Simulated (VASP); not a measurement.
# Tm3F (P4/mmm) in VASP: notebook

Runs on Tm3F. Level: PBE. Tasks: single point, relaxation of cell and atoms.

Program: VASP 6.6.1. These are calculated values, not measurements. Logs are shortened: lines on timing, memory, paths and dates and some standing lists are left out, and cuts for length are marked.

## 1. The cell of the first run

Symmetry: P4/mmm, No. 123, tetragonal system. The conventional cell has a = 5.467 Å, b = 5.467 Å, c = 3.453 Å, α = 90.00°, β = 90.00°, γ = 90.00°. Tm (site symmetry 4/mmm) has 10 Tm at 3.23 to 3.45 Å and 4 F at 3.87 Å within 4.3 Å. Tm (site symmetry mmm) has 10 Tm at 3.23 to 3.87 Å and 4 F at 3.23 Å within 4.3 Å. Within 4.3 Å of F (site symmetry 4/mmm) lie 12 Tm at 3.23 to 3.87 Å and 2 F at 3.45 Å.

The cell was built from a structure type or drawn by symmetry, and may not be a known phase.

## 2. Single point, PBE

INCAR reads:

```
SYSTEM = Tm3F
PREC = Accurate ; ENCUT = 600
EDIFF = 1E-6 ; ISMEAR = 0
SIGMA = 0.1 ; LREAL = .FALSE.
LASPH = .TRUE. ; NELM = 200
ALGO = Normal ; ISIF = 2
LWAVE = .FALSE. ; LCHARG = .FALSE.
GGA = PE ; NBANDS = 25
GGA_COMPAT = .FALSE. ; LMAXMIX = 6
```

KPOINTS reads:

```
regular mesh
0
G
  4 4 4
  0 0 0
```

POSCAR reads:

```
Tm3F
1.0
    5.4668161510      0.0000000000      0.0000000000
    0.0000000000      5.4668161510      0.0000000000
    0.0000000000      0.0000000000      3.4529147768
Tm F
3 1
Direct
    0.5000000000      0.5000000000      0.0000000000
    0.5000000000      0.0000000000      0.5000000000
    0.0000000000      0.5000000000      0.5000000000
    0.0000000000      0.0000000000      0.0000000000
```

Potentials or basis: VASP PAW PBE potentials, release 64 (Tm_3, F), 4f in core.

The run is started by

```bash
> cat potpaw_PBE.64/Tm_3/POTCAR potpaw_PBE.64/F/POTCAR > POTCAR
> mpirun -np 1 vasp_std > vasp.out
```

OUTCAR:

```text
SYSTEM = Tm3F
   PREC = Accurate
   ENCUT = 600
   EDIFF = 1E-6
   ISMEAR = 0
   LREAL = .FALSE.
   LASPH = .TRUE.
   NELM = 200
   ISIF = 2
   GGA = PE

 ion  position               nearest neighbor table
   1  0.500  0.500  0.000-   2 3.23   3 3.23   2 3.23   3 3.23   2 3.23   2 3.23   3 3.23   3 3.23

   2  0.500  0.000  0.500-   1 3.23   1 3.23   1 3.23   1 3.23
   3  0.000  0.500  0.500-   1 3.23   1 3.23   1 3.23   1 3.23
   4  0.000  0.000  0.000-

  LATTYP: Found a simple tetragonal cell.
 ALAT       =     5.4668161510
 C/A-ratio  =     0.6316134806

  Lattice vectors:

 A1 = (   5.4668161510,   0.0000000000,   0.0000000000)
 A2 = (   0.0000000000,   5.4668161510,   0.0000000000)
 A3 = (   0.0000000000,   0.0000000000,   3.4529147768)

Analysis of symmetry for initial positions (statically):
=====================================================================
 Subroutine PRICEL returns:
 Original cell was already a primitive cell.

 Routine SETGRP: Setting up the symmetry group for a
 simple tetragonal supercell.

 Subroutine GETGRP returns: Found 16 space group operations
 (whereof 16 operations were pure point group operations)
 out of a pool of 16 trial point group operations.

The static configuration has the point symmetry D_4h.

Analysis of symmetry for dynamics (positions and initial velocities):
=====================================================================
 Subroutine PRICEL returns:
 Original cell was already a primitive cell.

 Routine SETGRP: Setting up the symmetry group for a
 simple tetragonal supercell.

 Subroutine GETGRP returns: Found 16 space group operations
 (whereof 16 operations were pure point group operations)
 out of a pool of 16 trial point group operations.

The dynamic configuration has the point symmetry D_4h.

 Subroutine INISYM returns: Found 16 space group operations
 (whereof 16 operations are pure point group operations),
 and found     1 'primitive' translations

----------------------------------------------------------------------------------------

                                     Primitive cell

  volume of cell :     103.1941

  direct lattice vectors                    reciprocal lattice vectors
     5.466816151  0.000000000  0.000000000     0.182921827  0.000000000  0.000000000
     0.000000000  5.466816151  0.000000000     0.000000000  0.182921827  0.000000000
     0.000000000  0.000000000  3.452914777     0.000000000  0.000000000  0.289610391

  length of vectors
     5.466816151  5.466816151  3.452914777     0.182921827  0.182921827  0.289610391

  position of ions in fractional coordinates (direct lattice)
     0.500000000  0.500000000  0.000000000
     0.500000000  0.000000000  0.500000000
     0.000000000  0.500000000  0.500000000
     0.000000000  0.000000000  0.000000000

  ion indices of the primitive-cell ions
   primitive index   ion index
                 1           1
                 2           2
                 3           3
                 4           4

----------------------------------------------------------------------------------------

 KPOINTS: regular mesh

Automatic generation of k-mesh.
 Grid dimensions read from file:
 generate k-points for:    4    4    4

 Generating k-lattice:

  Cartesian coordinates                     Fractional coordinates (reciprocal lattice)
     0.045730457  0.000000000  0.000000000     0.250000000  0.000000000  0.000000000
     0.000000000  0.045730457  0.000000000     0.000000000  0.250000000  0.000000000
     0.000000000  0.000000000  0.072402598     0.000000000  0.000000000  0.250000000

  Length of vectors
     0.045730457  0.045730457  0.072402598

  Shift w.r.t. Gamma in fractional coordinates (k-lattice)
     0.000000000  0.000000000  0.000000000

 Subroutine IBZKPT returns following result:
 ===========================================

 Found     18 irreducible k-points:

 Following reciprocal coordinates:
            Coordinates               Weight
  0.000000  0.000000  0.000000      1.000000
  0.250000  0.000000  0.000000      4.000000
  0.500000  0.000000  0.000000      2.000000
  0.250000  0.250000  0.000000      4.000000
  0.500000  0.250000  0.000000      4.000000
  0.500000  0.500000  0.000000      1.000000
[... 10 lines left out ...]
  0.500000  0.250000  0.500000      4.000000
  0.500000  0.500000  0.500000      1.000000
   k-points           NKPTS =     18   k-points in BZ     NKDIM =     18   number of bands    NBANDS=     25
   number of dos      NEDOS =    301   number of ions     NIONS =      4
   total plane-waves  NPLWV =  64512
   dimension x,y,z NGX =    48 NGY =   48 NGZ =   28
   dimension x,y,z NGXF=    96 NGYF=   96 NGZF=   56
   ions per type =               3   1
   NGX,Y,Z   is equivalent  to a cutoff of  14.60, 14.60, 13.48 a.u.
   NGXF,Y,Z  is equivalent  to a cutoff of  29.19, 29.19, 26.96 a.u.
 SYSTEM =  Tm3F
   PREC   = accura    normal or accurate (medium, high low for compatibility)
   ISTART =      0    job   : 0-new  1-cont  2-samecut
   ICHARG =      2    charge: 1-file 2-atom 10-const
   ISPIN  =      1    spin polarized calculation?
   LNONCOLLINEAR =      F non collinear calculations
   LSORBIT =      F    spin-orbit coupling
   LASPH  =      T    aspherical Exc in radial PAW
   ENCUT  =  600.0 eV  44.10 Ry    6.64 a.u.  10.92 10.92  6.90*2*pi/ulx,y,z
   NELM   =    200;   NELMIN=  2; NELMDL= -5     # of ELM steps
   EDIFF  = 0.1E-05   stopping-criterion for ELM
   LREAL  =      F    real-space projection
[... 7 lines left out ...]
   TEBEG  =    0.0;   TEEND  =   0.0 temperature during run
   PSTRESS=    0.0 pullay stress
   NELECT =      34.0000    total number of electrons
   NUPDOWN=      -1.0000    fix difference up-down
   EMIN   =  10.00;   EMAX   =-10.00  energy-range for DOS
   EFERMI =   0.00;   METHOD = LEGACY
   ISMEAR =     0;   SIGMA  =   0.10  broadening in eV -4-tet -1-fermi 0-gaus
   EFERMI_NEDOS =   21; number of points for ismear=-14 and -15
   IALGO  =     38    algorithm
   IMIX   =      4    mixing-type and parameters
     AMIX     =   0.40;   BMIX     =  1.00
     AMIX_MAG =   1.60;   BMIX_MAG =  1.00
  volume/ion in A,a.u.               =      25.80       174.10
  Fermi-wavevector in a.u.,A,eV,Ry     =   1.130706  2.136724 17.394982  1.278495
  Thomas-Fermi vector in A             =   2.267403
   LORBIT       =      0    0 simple, 1 ext, 2 COOP (PROOUT), +10 PAW based schemes
   GGA     = PE    functional components
   LHFCALC =     F    Hartree Fock is set to
   AEXX    =    0.0000 exact exchange contribution
   IVDW    =     0    specifies the selected vdW correction
   LEPSILON=     F    determine dielectric tensor
   LRPA    =     F    only Hartree local field effects (RPA)
 non-spin polarized calculation
 Gauss-broadening in eV      SIGMA  =   0.10
  energy-cutoff  :      600.00
  volume of cell :      103.19
 maximum number of plane-waves:      3472
 NGX is ok and might be reduce to    48
   NGX = 21   NGY = 21   NGZ = 13

 number of electron      33.9999999 magnetization

 Free energy of the ion-electron system (eV)
  ---------------------------------------------------
  ext. energy  EPLUGINS =         0.00000000
  ---------------------------------------------------
  free energy    TOTEN  =       -16.84940795 eV

  energy without entropy =      -16.82678609  energy(sigma->0) =      -16.83809702

 E-fermi :   2.7083     XC(G=0):  -9.6240

 val. band max:        2.6919391767   @ k =   0.2500   0.0000   0.5000
 cond. band min:       2.7117751564   @ k =   0.5000   0.5000   0.0000
 fundamental gap:      0.0198359797
 Fermi energy:         2.7083007191

 k-point     1 :       0.0000    0.0000    0.0000
  band No.  band energies     occupation
      1     -23.4024      2.00000
      2     -23.4024      2.00000
      3     -23.2660      2.00000
      4     -23.2660      2.00000
      5     -23.1309      2.00000
      6     -23.0901      2.00000
[... 17 lines left out ...]
     24       6.5050      0.00000
     25       6.8851      0.00000

 k-point     2 :       0.2500    0.0000    0.0000
  band No.  band energies     occupation
      1     -23.3830      2.00000
      2     -23.3726      2.00000
      3     -23.2852      2.00000
      4     -23.2346      2.00000
      5     -23.1224      2.00000
      6     -23.0927      2.00000
[... 17 lines left out ...]
     24       6.1663      0.00000
     25       6.7718      0.00000

 k-point     3 :       0.5000    0.0000    0.0000
  band No.  band energies     occupation
      1     -23.3559      2.00000
      2     -23.3453      2.00000
      3     -23.3227      2.00000
      4     -23.1794      2.00000
      5     -23.1107      2.00000
      6     -23.0985      2.00000
[... 17 lines left out ...]
     24       6.0295      0.00000
     25       6.0795      0.00000

 k-point     4 :       0.2500    0.2500    0.0000
  band No.  band energies     occupation
      1     -23.3914      2.00000
      2     -23.3319      2.00000
      3     -23.2725      2.00000
      4     -23.2164      2.00000
      5     -23.1149      2.00000
      6     -23.0942      2.00000
[... 17 lines left out ...]
     24       5.5858      0.00000
     25       6.4999      0.00000
[... 309 lines left out ...]
 k-point    16 :       0.2500    0.2500    0.5000
  band No.  band energies     occupation
      1     -23.4619      2.00000
      2     -23.4487      2.00000
      3     -23.3449      2.00000
      4     -23.2902      2.00000
      5     -23.2609      2.00000
      6     -23.1092      2.00000
[... 17 lines left out ...]
     24       5.3206      0.00000
     25       5.5390      0.00000

 k-point    17 :       0.5000    0.2500    0.5000
  band No.  band energies     occupation
      1     -23.4862      2.00000
      2     -23.4542      2.00000
      3     -23.3499      2.00000
      4     -23.3159      2.00000
      5     -23.2767      2.00000
      6     -23.1013      2.00000
[... 17 lines left out ...]
     24       5.6545      0.00000
     25       5.7210      0.00000

 k-point    18 :       0.5000    0.5000    0.5000
  band No.  band energies     occupation
      1     -23.4851      2.00000
      2     -23.4851      2.00000
      3     -23.3677      2.00000
      4     -23.3652      2.00000
      5     -23.2616      2.00000
      6     -23.0816      2.00000
[... 17 lines left out ...]
     24       5.4479      0.00000
     25       7.1675      0.00000

------------------------ aborting loop because EDIFF is reached ----------------------------------------

  FORCE on cell =-STRESS in cart. coord.  units (eV):
  Direction    XX          YY          ZZ          XY          YZ          ZX
  --------------------------------------------------------------------------------------
  -------------------------------------------------------------------------------------
  Total        0.3506981      0.3506981      0.1826661      0.0000000      0.0000000      0.0000000
  in kB        5.4448909      5.4448909      2.8360488      0.0000000      0.0000000      0.0000000
  external PRESSURE =       4.5752768 kB  Pullay stress =       0.0000000 kB

 VOLUME and BASIS-vectors are now :
 -----------------------------------------------------------------------------
  energy-cutoff  :      600.00
  volume of cell :      103.19
      direct lattice vectors                 reciprocal lattice vectors
     5.466816151  0.000000000  0.000000000     0.182921827  0.000000000  0.000000000
     0.000000000  5.466816151  0.000000000     0.000000000  0.182921827  0.000000000
     0.000000000  0.000000000  3.452914777     0.000000000  0.000000000  0.289610391

 POSITION                                       TOTAL-FORCE (eV/Angst)
 -----------------------------------------------------------------------------------
      2.73341      2.73341      0.00000         0.000000      0.000000      0.000000
      2.73341      0.00000      1.72646         0.000000      0.000000      0.000000
      0.00000      2.73341      1.72646         0.000000      0.000000      0.000000
      0.00000      0.00000      0.00000         0.000000      0.000000      0.000000
 -----------------------------------------------------------------------------------
    total drift:                                0.000000      0.000000     -0.000000

  FREE ENERGIE OF THE ION-ELECTRON SYSTEM (eV)
  ---------------------------------------------------
  free  energy   TOTEN  =       -16.8494079522 eV

  energy  without entropy=      -16.8267860946  energy(sigma->0) =      -16.83809702
```

Wall time 30 s (1 thread of Intel Xeon 6975P-C (Granite Rapids), shared host); peak memory 0.26 GiB.

What came out:

| Item | Value |
| --- | --- |
| Free energy | -16.8494 eV |
| Pressure | 0.5 GPa |
| Band gap on the k mesh | zero (bands 17 and 18 overlap by 0.77 eV) |

Caveat: the k points lie up to 0.45 Å⁻¹ apart, too coarse for converged energies and pressures of a metal; spin-orbit coupling is left out, which moves the levels of the heavy elements; the 4f electrons are frozen in the core, so they carry no moment and show no levels; the run has no spin polarisation.

(Part 1 of 3 ends here.)
